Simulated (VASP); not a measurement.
# Hf (Fm-3m) in VASP: notebook

Hf is run at these levels: PBEsol; tasks: single point.

Everything below comes from runs of VASP 6.6.1. Logs are shortened: lines on timing, memory, paths and dates and some standing lists are left out, and cuts for length are marked.

## 1. The cell of the first run

It takes space group Fm-3m (No. 225, cubic). Conventional cell: a = 4.418 Å, b = 4.418 Å, c = 4.418 Å, α = 90.00°, β = 90.00°, γ = 90.00°. Hf (site symmetry m-3m) has 12 Hf at 3.12 Å within 4.1 Å.

This isn't the form of Hf at room conditions, which is hcp.

## 2. Single point, PBEsol

INCAR

```
  PREC = Accurate
  ENCUT = 500
  EDIFF = 1E-6
  ISMEAR = 0
  SIGMA = 0.1
  LREAL = F
  LASPH = T
  NELM = 120
  ALGO = Normal
  ISIF = 2
  LWAVE = F
  LCHARG = F
  GGA = PS
  NBANDS = 11
  GGA_COMPAT = F
```

KPOINTS

```
Automatic mesh
0
Gamma
  22 22 22
```

POSCAR

```
Hf
1.0
    0.0000000000      2.2091755808      2.2091755808
    2.2091755808      0.0000000000      2.2091755808
    2.2091755808      2.2091755808      0.0000000000
Hf
1
Direct
    0.0000000000      0.0000000000      0.0000000000
```

Potentials or basis: VASP PAW PBE potentials, release 64 (Hf_pv).

Launch:

```sh
cat potpaw_PBE.64/Hf_pv/POTCAR > POTCAR
mpirun -np 1 vasp_std > vasp.out
```

OUTCAR:

```text
PREC = Accurate
   ENCUT = 500
   EDIFF = 1E-6
   ISMEAR = 0
   LREAL = F
   LASPH = T
   NELM = 120
   ISIF = 2
   GGA = PS

 ion  position               nearest neighbor table
   1  0.000  0.000  0.000-

  LATTYP: Found a face centered cubic cell.
 ALAT       =     4.4183511616

  Lattice vectors:

 A1 = (   0.0000000000,   2.2091755808,   2.2091755808)
 A2 = (   2.2091755808,   0.0000000000,   2.2091755808)
 A3 = (   2.2091755808,   2.2091755808,   0.0000000000)

Analysis of symmetry for initial positions (statically):
=====================================================================
 Subroutine PRICEL returns:
 Original cell was already a primitive cell.

 Routine SETGRP: Setting up the symmetry group for a
 face centered cubic supercell.

 Subroutine GETGRP returns: Found 48 space group operations
 (whereof 48 operations were pure point group operations)
 out of a pool of 48 trial point group operations.

The static configuration has the point symmetry O_h .

Analysis of symmetry for dynamics (positions and initial velocities):
=====================================================================
 Subroutine PRICEL returns:
 Original cell was already a primitive cell.

 Routine SETGRP: Setting up the symmetry group for a
 face centered cubic supercell.

 Subroutine GETGRP returns: Found 48 space group operations
 (whereof 48 operations were pure point group operations)
 out of a pool of 48 trial point group operations.

The dynamic configuration has the point symmetry O_h .

 Subroutine INISYM returns: Found 48 space group operations
 (whereof 48 operations are pure point group operations),
 and found     1 'primitive' translations

----------------------------------------------------------------------------------------

                                     Primitive cell

  volume of cell :      21.5636

  direct lattice vectors                    reciprocal lattice vectors
     0.000000000  2.209175581  2.209175581    -0.226328774  0.226328774  0.226328774
     2.209175581  0.000000000  2.209175581     0.226328774 -0.226328774  0.226328774
     2.209175581  2.209175581  0.000000000     0.226328774  0.226328774 -0.226328774

  length of vectors
     3.124246068  3.124246068  3.124246068     0.392012935  0.392012935  0.392012935

  position of ions in fractional coordinates (direct lattice)
[... 80 lines left out ...]
   NSW    =      0    number of steps for IOM
   IBRION =     -1    ionic relax: 0-MD 1-quasi-New 2-CG
   NFREE  =      0    steps in history (QN), initial steepest desc. (CG)
   ISIF   =      2    stress and relaxation
   ISYM   =      2    0-nonsym 1-usesym 2-fastsym
   POTIM  = 0.5000    time-step for ionic-motion
   TEBEG  =    0.0;   TEEND  =   0.0 temperature during run
   PSTRESS=    0.0 pullay stress
   NELECT =      10.0000    total number of electrons
   NUPDOWN=      -1.0000    fix difference up-down
   EMIN   =  10.00;   EMAX   =-10.00  energy-range for DOS
   EFERMI =   0.00;   METHOD = LEGACY
   ISMEAR =     0;   SIGMA  =   0.10  broadening in eV -4-tet -1-fermi 0-gaus
   EFERMI_NEDOS =   21; number of points for ismear=-14 and -15
   IALGO  =     38    algorithm
   IMIX   =      4    mixing-type and parameters
     AMIX     =   0.40;   BMIX     =  1.00
     AMIX_MAG =   1.60;   BMIX_MAG =  1.00
  volume/ion in A,a.u.               =      21.56       145.52
  Fermi-wavevector in a.u.,A,eV,Ry     =   1.267169  2.394603 21.847116  1.605718
  Thomas-Fermi vector in A             =   2.400331
   LORBIT       =      0    0 simple, 1 ext, 2 COOP (PROOUT), +10 PAW based schemes
   GGA     = PS    functional components
   LHFCALC =     F    Hartree Fock is set to
   AEXX    =    0.0000 exact exchange contribution
   IVDW    =     0    specifies the selected vdW correction
   LEPSILON=     F    determine dielectric tensor
   LRPA    =     F    only Hartree local field effects (RPA)
 non-spin polarized calculation
 Gauss-broadening in eV      SIGMA  =   0.10
  energy-cutoff  :      500.00
  volume of cell :       21.56
 maximum number of plane-waves:       568
   NGX = 11   NGY = 11   NGZ = 11

 number of electron      10.0000001 magnetization

 Free energy of the ion-electron system (eV)
  ---------------------------------------------------
  ext. energy  EPLUGINS =         0.00000000
  ---------------------------------------------------
  free energy    TOTEN  =       -10.43748342 eV

  energy without entropy =      -10.43020237  energy(sigma->0) =      -10.43384289

 E-fermi :   4.8368     XC(G=0): -11.5624

 val. band max:        4.8323104184   @ k =   0.3182   0.0000   0.0000
 cond. band min:       4.8431998652   @ k =   0.3636   0.0455   0.0000
 fundamental gap:      0.0108894469
 Fermi energy:         4.8368219967

 k-point     1 :       0.0000    0.0000    0.0000
  band No.  band energies     occupation
      1     -24.9909      2.00000
      2     -24.9909      2.00000
      3     -24.9909      2.00000
      4      -2.5042      2.00000
      5       6.2420      0.00000
      6       6.2420      0.00000
      7       6.2420      0.00000
      8       9.1602      0.00000
      9       9.1602      0.00000
     10      16.3299      0.00000
     11      18.0119      0.00000
[... 309 lines left out ...]
 k-point    24 :      -0.4545    0.0455    0.0000
  band No.  band energies     occupation
      1     -25.9023      2.00000
      2     -25.1281      2.00000
      3     -25.1134      2.00000
      4       1.1389      2.00000
      5       5.3889      0.00000
      6       6.0049      0.00000
      7       6.0683      0.00000
      8      11.2186      0.00000
      9      11.5116      0.00000
     10      14.6283      0.00000
     11      16.2356      0.00000

 [... further k-points ...]

------------------------ aborting loop because EDIFF is reached ----------------------------------------

  FORCE on cell =-STRESS in cart. coord.  units (eV):
  Direction    XX          YY          ZZ          XY          YZ          ZX
  --------------------------------------------------------------------------------------
  -------------------------------------------------------------------------------------
  Total       -0.0536480     -0.0536480     -0.0536480      0.0000000      0.0000000     -0.0000000
  in kB       -3.9860575     -3.9860575     -3.9860575      0.0000000      0.0000000     -0.0000000
  external PRESSURE =      -3.9860575 kB  Pullay stress =       0.0000000 kB

 VOLUME and BASIS-vectors are now :
 -----------------------------------------------------------------------------
  energy-cutoff  :      500.00
  volume of cell :       21.56
      direct lattice vectors                 reciprocal lattice vectors
     0.000000000  2.209175581  2.209175581    -0.226328774  0.226328774  0.226328774
     2.209175581  0.000000000  2.209175581     0.226328774 -0.226328774  0.226328774
     2.209175581  2.209175581  0.000000000     0.226328774  0.226328774 -0.226328774

 POSITION                                       TOTAL-FORCE (eV/Angst)
 -----------------------------------------------------------------------------------
      0.00000      0.00000      0.00000         0.000000      0.000000      0.000000
 -----------------------------------------------------------------------------------
    total drift:                               -0.000000      0.000000     -0.000000

  FREE ENERGIE OF THE ION-ELECTRON SYSTEM (eV)
  ---------------------------------------------------
  free  energy   TOTEN  =       -10.4374834156 eV

  energy  without entropy=      -10.4302023675  energy(sigma->0) =      -10.43384289
```

Run time: 43 s. Hardware: 1 thread of Intel Xeon (Emerald Rapids), shared host; peak memory 0.2 GiB.

Results:

```yaml
Free_energy: -10.4375 eV
Pressure: -0.4 GPa
Band_gap_on_the_k_mesh: zero (bands 5 and 6 overlap by 2.04 eV)
```

Caveat: the PAW data sets were made with another functional, which shifts forces and pressure a little; spin-orbit coupling is left out, which moves the levels of the heavy elements.

## 3. Single point, PBEsol

INCAR is that of step 2.

KPOINTS is that of step 2.

POSCAR

```
Hf
1.0
    0.0000000000      2.2092160798      2.2092160798
    2.2092160798      0.0000000000      2.2092160798
    2.2092160798      2.2092160798      0.0000000000
Hf
1
Direct
    0.0000000000      0.0000000000      0.0000000000
```

Potentials or basis: VASP PAW PBE potentials, release 64 (Hf_pv).

Launch:

```sh
cat potpaw_PBE.64/Hf_pv/POTCAR > POTCAR
mpirun -np 1 vasp_std > vasp.out
```

Run time: 47 s. Hardware: 1 thread of Intel Xeon (Emerald Rapids), shared host; peak memory 0.2 GiB.

The run converged. Its results:

- Free energy: -10.4375 eV
- Pressure: -0.4 GPa
- Band gap on the k mesh: zero (bands 5 and 6 overlap by 2.04 eV)

Levels at points of the mesh, in eV from the Fermi level:
```csv
k point,band 1,band 2,band 3,band 4,band 5,band 6,band 7,band 8,band 9,band 10
"(0.00, 0.00, 0.00)",-29.83,-29.83,-29.83,-7.34,1.41,1.41,1.41,4.32,4.32,11.49
"(0.50, 0.00, 0.00)",-30.75,-29.95,-29.95,-3.75,0.73,1.17,1.17,6.56,6.56,9.83
"(0.50, 0.50, 0.00)",-30.69,-30.16,-30.16,-3.41,-2.26,2.74,6.57,7.23,7.23,10.22
```

Caveat: the PAW data sets were made with another functional, which shifts forces and pressure a little; spin-orbit coupling is left out, which moves the levels of the heavy elements.
